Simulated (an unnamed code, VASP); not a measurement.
**ZnSnN2 in VASP and in the unnamed code**

POSCAR

```
ZnSnN2
1.0
    1.5678503005      0.9051987930      5.0983192970
   -1.5678503005      0.9051987930      5.0983192970
    0.0000000000     -1.8103975861      5.0983192970
Zn Sn N
1 1 2
Direct
    1.0000000000      0.0000000000      0.0000000000
    0.5000000000      0.5000000000      0.5000000000
    0.2470236351      0.2470236351      0.2470236351
    0.7529763649      0.7529763649      0.7529763649
```

INCAR.step1

```
ALGO = Normal ; EDIFF = 1E-4
ENCUT = 520 ; GGA = PE
ISMEAR = 0 ; LASPH = T
LCHARG = F ; LREAL = F
LWAVE = T ; NBANDS = 26
NELM = 60 ; PREC = Accurate
SIGMA = 0.01
```

INCAR.step2

```
ALGO = Normal ; EDIFF = 1E-6
ENCUT = 520 ; ISIF = 2
ISMEAR = 0 ; ISTART = 1
LASPH = T ; LCHARG = F
LMIXTAU = T ; LREAL = F
LWAVE = F ; METAGGA = R2SCAN
NBANDS = 26 ; NELM = 60
PREC = Accurate ; SIGMA = 0.01
```

File KPOINTS:

```
k-points
0
Gamma
  10 10 10
```

Input for the unnamed code:

```yaml
crystal:
  lattice:
    - [1.5678503005, 0.905198793, 5.098319297]
    - [-1.5678503005, 0.905198793, 5.098319297]
    - [0.0, -1.8103975861, 5.098319297]
  atoms:
    - { symbol: Zn, position: [1.0, 0.0, 0.0] }
    - { symbol: Sn, position: [0.5, 0.5, 0.5] }
    - { symbol: "N", position: [0.2470236351, 0.2470236351, 0.2470236351] }
    - { symbol: "N", position: [0.7529763649, 0.7529763649, 0.7529763649] }
kpoints:
  mp_grid: { grid: [10, 10, 10] }
  band_path:
    path:
      - [0.0, 0.0, 0.0]
      - [0.5, 0.5, 0.5]
      - [0.8123176938, 0.1876823062, 0.5]
      - [0.5, -0.1876823062, 0.1876823062]
      - [0.5, 0.0, 0.0]
      - [0.3438411531, -0.3438411531, 0.0]
      - [0.6561588469, 0.0, 0.3438411531]
      - [0.5, 0.0, 0.5]
      - [0.023438, 0.210938, -0.1875]
      - [0.0, 0.5, 0.5]
    npoints: 1
hamiltonian:
  xc: r2scan
scf:
  occupations: { method: fixed }
  n_extra_bands: 5
output:
  forces: true
  stress: true
  eigenvalues: true
  write_density: true
  write_potential: true
  elf: true
  volumetric_format: npy
```

Change from the starting cell: hydrostatic strain -1.0%.

Alike in both runs: task single point; functional r2SCAN; k mesh 10 × 10 × 10; no spin polarisation.

|  | VASP | unnamed code |
| --- | --- | --- |
| version | VASP 6.6.1 | unnamed code |
| potentials or method | VASP PAW PBE potentials, release 64 (Zn, Sn_d, N) | plane waves, PAW |
| plane-wave cutoff (eV) | 520 | 500 |
| occupations | gaussian, width 0.01 eV | fixed |
| valence electrons in the cell | 36 | 36 |

```csv
,VASP,unnamed code,unnamed code less VASP
gap on the k mesh at the Fermi level (eV),1.41,1.42,+0.002
pressure (GPa),7.2,6.2,-1.00
"traceless stress, the component that is largest in VASP (GPa)",-0.55,-0.54,+0.014
rms of the force components (eV/Å),0.007,0.001,-0.0066
```

VASP's potentials were made for PBE, not for r2SCAN. Atom by atom the forces differ by 0.007 eV/Å (rms over components).

Cost of the runs:

|  | VASP | unnamed code |
| --- | --- | --- |
| wall time | not given | 2.9 s |
| run on | 1 core | 4 threads |
| processor | Intel Xeon 6975P-C (Granite Rapids) | Intel Xeon 6975P-C (Granite Rapids) |
| launch command | `mpirun -np 1 vasp_std > vasp.out` | `dft run input.yaml --threads 4 --pin off --max-ram 4608MiB --backend cpu --events-out ev --progress --plain --runs-dir out` |

Each time is that of a single run on a shared host, so it is rough. A run may also have computed things that aren't shown. The unnamed code was a development build.
